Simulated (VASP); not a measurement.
# TmI4 (R-3m) in VASP: single point with PBE

Aim: the single point of TmI4 with PBE.

All numbers are computed with VASP 6.6.1; they aren't measurements. Logs are shortened: lines on timing, memory, paths and dates and some standing lists are left out, and cuts for length are marked.

## 1. The cell of the first run

It takes space group R-3m (No. 166, trigonal). The conventional cell has a = 3.964 Å, b = 3.964 Å, c = 44.485 Å, α = 90.00°, β = 90.00°, γ = 120.00°. Within 4.0 Å of Tm (site symmetry -3m) lie 6 I at 3.00 Å and 6 Tm at 3.96 Å. I (site symmetry 3m) has 3 Tm at 3.00 Å and 9 I at 3.95 to 3.96 Å within 4.0 Å. Within 5.2 Å of I (site symmetry 3m) lie 12 I at 3.95 to 5.04 Å.

The cell was generated, and may not be a known phase.

## 2. Single point, PBE

The input, INCAR:

```
SYSTEM = TmI4
PREC = Accurate ; ENCUT = 500
EDIFF = 1E-6 ; ISMEAR = 0
SIGMA = 0.2 ; LREAL = .FALSE.
LASPH = .TRUE. ; NELM = 200
ALGO = Normal ; ISIF = 2
LWAVE = .FALSE. ; LCHARG = .FALSE.
GGA = PE ; NBANDS = 26
GGA_COMPAT = .FALSE. ; LMAXMIX = 6
```

The input, KPOINTS:

```
regular mesh
0
G
  4 4 4
  0 0 0
```

The input, POSCAR:

```
TmI4
1.0
    1.9819821985      1.1442979558     14.8282337870
   -1.9819821985      1.1442979558     14.8282337870
    0.0000000000     -2.2885959117     14.8282337870
Tm I
1 4
Direct
    0.0000000000      0.0000000000      0.0000000000
    0.6229474699      0.6229474699      0.6229474699
    0.2171564353      0.2171564353      0.2171564353
    0.7828435647      0.7828435647      0.7828435647
    0.3770525301      0.3770525301      0.3770525301
```

Potentials or basis: VASP PAW PBE potentials, release 64 (Tm_3, I), 4f in core.

Run with:

```console
> cat potpaw_PBE.64/Tm_3/POTCAR potpaw_PBE.64/I/POTCAR > POTCAR
> mpirun -np 1 vasp_std > vasp.out
```

OUTCAR:

```text
SYSTEM = TmI4
   PREC = Accurate
   ENCUT = 500
   EDIFF = 1E-6
   ISMEAR = 0
   LREAL = .FALSE.
   LASPH = .TRUE.
   NELM = 200
   ISIF = 2
   GGA = PE

 ion  position               nearest neighbor table
   1  0.000  0.000  0.000-   2 3.00   5 3.00   2 3.00   2 3.00   5 3.00   5 3.00
   2  0.623  0.623  0.623-   1 3.00   1 3.00   1 3.00
   3  0.217  0.217  0.217-
   4  0.783  0.783  0.783-
   5  0.377  0.377  0.377-   1 3.00   1 3.00   1 3.00

  LATTYP: Found a trigonal (rhomboedric) cell.
 ALAT       =    15.0038058002
 COS(alpha) =     0.9650999036

  Lattice vectors:

 A1 = (   1.9819821985,   1.1442979558,  14.8282337870)
 A2 = (  -1.9819821985,   1.1442979558,  14.8282337870)
 A3 = (   0.0000000000,  -2.2885959117,  14.8282337870)

Analysis of symmetry for initial positions (statically):
=====================================================================
 Subroutine PRICEL returns:
 Original cell was already a primitive cell.

 Routine SETGRP: Setting up the symmetry group for a
 trigonal (rhombohedral) supercell.

 Subroutine GETGRP returns: Found 12 space group operations
 (whereof 12 operations were pure point group operations)
 out of a pool of 12 trial point group operations.

The static configuration has the point symmetry D_3d.

Analysis of symmetry for dynamics (positions and initial velocities):
=====================================================================
 Subroutine PRICEL returns:
 Original cell was already a primitive cell.

 Routine SETGRP: Setting up the symmetry group for a
 trigonal (rhombohedral) supercell.

 Subroutine GETGRP returns: Found 12 space group operations
 (whereof 12 operations were pure point group operations)
 out of a pool of 12 trial point group operations.

The dynamic configuration has the point symmetry D_3d.

 Subroutine INISYM returns: Found 12 space group operations
 (whereof 12 operations are pure point group operations),
 and found     1 'primitive' translations

----------------------------------------------------------------------------------------

                                     Primitive cell

  volume of cell :     201.7807

  direct lattice vectors                    reciprocal lattice vectors
     1.981982198  1.144297956 14.828233787     0.252272700  0.145649711  0.022479638
    -1.981982198  1.144297956 14.828233787    -0.252272700  0.145649711  0.022479638
     0.000000000 -2.288595912 14.828233787     0.000000000 -0.291299422  0.022479638

  length of vectors
    15.003805800 15.003805800 15.003805800     0.292165514  0.292165514  0.292165514

  position of ions in fractional coordinates (direct lattice)
     0.000000000  0.000000000  0.000000000
     0.622947470  0.622947470  0.622947470
     0.217156435  0.217156435  0.217156435
     0.782843565  0.782843565  0.782843565
     0.377052530  0.377052530  0.377052530

  ion indices of the primitive-cell ions
   primitive index   ion index
                 1           1
                 2           2
                 3           3
                 4           4
                 5           5

----------------------------------------------------------------------------------------

 KPOINTS: regular mesh

Automatic generation of k-mesh.
 Grid dimensions read from file:
 generate k-points for:    4    4    4

 Generating k-lattice:

  Cartesian coordinates                     Fractional coordinates (reciprocal lattice)
     0.063068175  0.036412428  0.005619910     0.250000000 -0.000000000  0.000000000
    -0.063068175  0.036412428  0.005619910    -0.000000000  0.250000000  0.000000000
     0.000000000 -0.072824856  0.005619910     0.000000000  0.000000000  0.250000000

  Length of vectors
     0.073041378  0.073041378  0.073041378

  Shift w.r.t. Gamma in fractional coordinates (k-lattice)
     0.000000000  0.000000000  0.000000000

 Subroutine IBZKPT returns following result:
 ===========================================

 Found     13 irreducible k-points:

 Following reciprocal coordinates:
            Coordinates               Weight
  0.000000  0.000000  0.000000      1.000000
  0.250000 -0.000000  0.000000      6.000000
  0.500000 -0.000000  0.000000      3.000000
  0.250000  0.250000  0.000000      6.000000
  0.500000  0.250000  0.000000     12.000000
 -0.250000  0.250000  0.000000      6.000000
  0.500000  0.500000  0.000000      3.000000
  0.250000  0.250000  0.250000      2.000000
  0.500000  0.250000  0.250000      6.000000
 -0.250000  0.250000  0.250000      6.000000
  0.500000  0.500000  0.250000      6.000000
 -0.250000  0.500000  0.250000      6.000000
  0.500000  0.500000  0.500000      1.000000
   k-points           NKPTS =     13   k-points in BZ     NKDIM =     13   number of bands    NBANDS=     26
   number of dos      NEDOS =    301   number of ions     NIONS =      5
   total plane-waves  NPLWV = ******
   dimension x,y,z NGX =   112 NGY =  112 NGZ =  112
   dimension x,y,z NGXF=   224 NGYF=  224 NGZF=  224
   ions per type =               1   4
   NGX,Y,Z   is equivalent  to a cutoff of  12.41, 12.41, 12.41 a.u.
   NGXF,Y,Z  is equivalent  to a cutoff of  24.82, 24.82, 24.82 a.u.
 SYSTEM =  TmI4
   PREC   = accura    normal or accurate (medium, high low for compatibility)
   ISTART =      0    job   : 0-new  1-cont  2-samecut
   ICHARG =      2    charge: 1-file 2-atom 10-const
   ISPIN  =      1    spin polarized calculation?
   LNONCOLLINEAR =      F non collinear calculations
   LSORBIT =      F    spin-orbit coupling
   LASPH  =      T    aspherical Exc in radial PAW
   ENCUT  =  500.0 eV  36.75 Ry    6.06 a.u.  27.36 27.36 27.36*2*pi/ulx,y,z
   NELM   =    200;   NELMIN=  2; NELMDL= -5     # of ELM steps
   EDIFF  = 0.1E-05   stopping-criterion for ELM
   LREAL  =      F    real-space projection
   EDIFFG = 0.1E-04   stopping-criterion for IOM
   NSW    =      0    number of steps for IOM
   IBRION =     -1    ionic relax: 0-MD 1-quasi-New 2-CG
   NFREE  =      0    steps in history (QN), initial steepest desc. (CG)
   ISIF   =      2    stress and relaxation
   ISYM   =      2    0-nonsym 1-usesym 2-fastsym
   POTIM  = 0.5000    time-step for ionic-motion
   TEBEG  =    0.0;   TEEND  =   0.0 temperature during run
   PSTRESS=    0.0 pullay stress
   NELECT =      37.0000    total number of electrons
   NUPDOWN=      -1.0000    fix difference up-down
   EMIN   =  10.00;   EMAX   =-10.00  energy-range for DOS
   EFERMI =   0.00;   METHOD = LEGACY
   ISMEAR =     0;   SIGMA  =   0.20  broadening in eV -4-tet -1-fermi 0-gaus
   EFERMI_NEDOS =   21; number of points for ismear=-14 and -15
   IALGO  =     38    algorithm
   IMIX   =      4    mixing-type and parameters
     AMIX     =   0.40;   BMIX     =  1.00
     AMIX_MAG =   1.60;   BMIX_MAG =  1.00
  volume/ion in A,a.u.               =      40.36       272.34
  Fermi-wavevector in a.u.,A,eV,Ry     =   0.930070  1.757577 11.769446  0.865030
  Thomas-Fermi vector in A             =   2.056419
   LORBIT       =      0    0 simple, 1 ext, 2 COOP (PROOUT), +10 PAW based schemes
   GGA     = PE    functional components
   LHFCALC =     F    Hartree Fock is set to
   AEXX    =    0.0000 exact exchange contribution
   IVDW    =     0    specifies the selected vdW correction
   LEPSILON=     F    determine dielectric tensor
   LRPA    =     F    only Hartree local field effects (RPA)
 non-spin polarized calculation
 Gauss-broadening in eV      SIGMA  =   0.20
  energy-cutoff  :      500.00
  volume of cell :      201.78
 maximum number of plane-waves:      5142
 NGX is ok and might be reduce to   112
   NGX = 55   NGY = 55   NGZ = 55

 number of electron      36.9999999 magnetization

 Free energy of the ion-electron system (eV)
  ---------------------------------------------------
  ext. energy  EPLUGINS =         0.00000000
  ---------------------------------------------------
  free energy    TOTEN  =       -13.60184524 eV

  energy without entropy =      -13.49833015  energy(sigma->0) =      -13.55008770

 E-fermi :   3.0564     XC(G=0):  -8.2019

 val. band max:        2.7956757197   @ k =   0.5000  -0.0000   0.0000
 cond. band min:       3.0764537261   @ k =   0.5000   0.2500   0.2500
 fundamental gap:      0.2807780063
 Fermi energy:         3.0563821100

 k-point     1 :       0.0000    0.0000    0.0000
  band No.  band energies     occupation
      1     -23.5131      2.00000
      2     -23.4453      2.00000
      3     -23.4453      2.00000
      4     -11.5704      2.00000
      5     -11.1027      2.00000
      6      -8.7025      2.00000
[... 18 lines left out ...]
     25       5.9387      0.00000
     26       6.4715      0.00000

 k-point     2 :       0.2500   -0.0000    0.0000
  band No.  band energies     occupation
      1     -23.5195      2.00000
      2     -23.4933      2.00000
      3     -23.4616      2.00000
      4     -11.1836      2.00000
      5     -10.9457      2.00000
      6      -8.4356      2.00000
[... 18 lines left out ...]
     25       6.8285      0.00000
     26       7.7093      0.00000

 k-point     3 :       0.5000   -0.0000    0.0000
  band No.  band energies     occupation
      1     -23.5915      2.00000
      2     -23.4778      2.00000
      3     -23.4739      2.00000
      4     -10.8439      2.00000
      5     -10.6609      2.00000
      6      -8.1319      2.00000
[... 18 lines left out ...]
     25       6.5992      0.00000
     26       7.4341      0.00000

 k-point     4 :       0.2500    0.2500    0.0000
  band No.  band energies     occupation
      1     -23.5195      2.00000
      2     -23.4933      2.00000
      3     -23.4616      2.00000
      4     -11.1836      2.00000
      5     -10.9458      2.00000
      6      -8.4359      2.00000
[... 18 lines left out ...]
     25       6.8374      0.00000
     26       7.7146      0.00000
[... 177 lines left out ...]
      1     -23.5195      2.00000
      2     -23.4933      2.00000
      3     -23.4616      2.00000
      4     -11.1836      2.00000
      5     -10.9458      2.00000
      6      -8.4342      2.00000
[... 18 lines left out ...]
     25       6.8321      0.00000
     26       7.7149      0.00000

 k-point    12 :      -0.2500    0.5000    0.2500
  band No.  band energies     occupation
      1     -23.5631      2.00000
      2     -23.5067      2.00000
      3     -23.4740      2.00000
      4     -10.7584      2.00000
      5     -10.7556      2.00000
      6      -8.1351      2.00000
[... 18 lines left out ...]
     25       7.1981      0.00000
     26       7.8617      0.00000

 k-point    13 :       0.5000    0.5000    0.5000
  band No.  band energies     occupation
      1     -23.5131      2.00000
      2     -23.4453      2.00000
      3     -23.4453      2.00000
      4     -11.5704      2.00000
      5     -11.1027      2.00000
      6      -8.6943      2.00000
[... 18 lines left out ...]
     25       5.9468      0.00000
     26       6.4664      0.00000

------------------------ aborting loop because EDIFF is reached ----------------------------------------

  FORCE on cell =-STRESS in cart. coord.  units (eV):
  Direction    XX          YY          ZZ          XY          YZ          ZX
  --------------------------------------------------------------------------------------
  -------------------------------------------------------------------------------------
  Total        0.0595504      0.0595504      0.2076506      0.0000000     -0.0000000      0.0000000
  in kB        0.4728417      0.4728417      1.6487855      0.0000000     -0.0000000      0.0000000
  external PRESSURE =       0.8648230 kB  Pullay stress =       0.0000000 kB

 VOLUME and BASIS-vectors are now :
 -----------------------------------------------------------------------------
  energy-cutoff  :      500.00
  volume of cell :      201.78
      direct lattice vectors                 reciprocal lattice vectors
     1.981982198  1.144297956 14.828233787     0.252272700  0.145649711  0.022479638
    -1.981982198  1.144297956 14.828233787    -0.252272700  0.145649711  0.022479638
     0.000000000 -2.288595912 14.828233787     0.000000000 -0.291299422  0.022479638

 POSITION                                       TOTAL-FORCE (eV/Angst)
 -----------------------------------------------------------------------------------
      0.00000      0.00000      0.00000         0.000000     -0.000000      0.000000
      0.00000     -0.00000     27.71163         0.000000      0.000000     -0.051674
      0.00000     -0.00000      9.66014         0.000000     -0.000000      0.000898
      0.00000     -0.00000     34.82456         0.000000      0.000000     -0.000898
      0.00000     -0.00000     16.77307         0.000000     -0.000000      0.051674
 -----------------------------------------------------------------------------------
    total drift:                               -0.000000     -0.000000      0.000000

  FREE ENERGIE OF THE ION-ELECTRON SYSTEM (eV)
  ---------------------------------------------------
  free  energy   TOTEN  =       -13.6018452440 eV

  energy  without entropy=      -13.4983301544  energy(sigma->0) =      -13.55008770
```

Run time: 27 min. Hardware: 1 thread of Intel Xeon 6975P-C (Granite Rapids), shared host; peak memory 2.1 GiB.

Results:

```yaml
Free_energy: -13.6018 eV
Pressure: 0.1 GPa
Largest_force: 0.052 eV/Å
Band_gap_on_the_k_mesh: zero (an odd number of electrons rules out a gap without spin polarisation)
```

Forces on the atoms (eV/Å):
```
Tm   0.000  0.000  0.000
I    0.000  0.000 -0.052
I    0.000  0.000  0.001
I    0.000  0.000 -0.001
I    0.000  0.000  0.052
```

Stress tensor (GPa, compression positive):
```
0.05 0.00 0.00
0.00 0.05 0.00
0.00 0.00 0.16
```

Levels at points of the mesh, in eV from the Fermi level:
```
           k point  band 15  band 16  band 17  band 18  band 19  band 20
(0.00, 0.00, 0.00)    -0.89     0.41     0.41     0.44     0.44     0.69
(0.50, 0.00, 0.00)    -2.43    -1.09    -0.73    -0.41    -0.32    -0.26
(0.50, 0.50, 0.00)    -2.41    -0.98    -0.89    -0.37    -0.30    -0.27
(0.50, 0.50, 0.50)    -1.35     0.42     0.42     0.43     0.43     0.75
```

Caveat: the k points lie up to 0.46 Å⁻¹ apart, too coarse for converged energies and pressures of a metal; spin-orbit coupling is left out, which moves the levels of the heavy elements; the 4f electrons are frozen in the core, so they carry no moment and show no levels; an odd number of electrons without spin polarisation forces a metal; a magnetic or distorted state may lie lower; the run has no spin polarisation.

The gap in the log of VASP goes by the Fermi energy; the results here count the filled bands.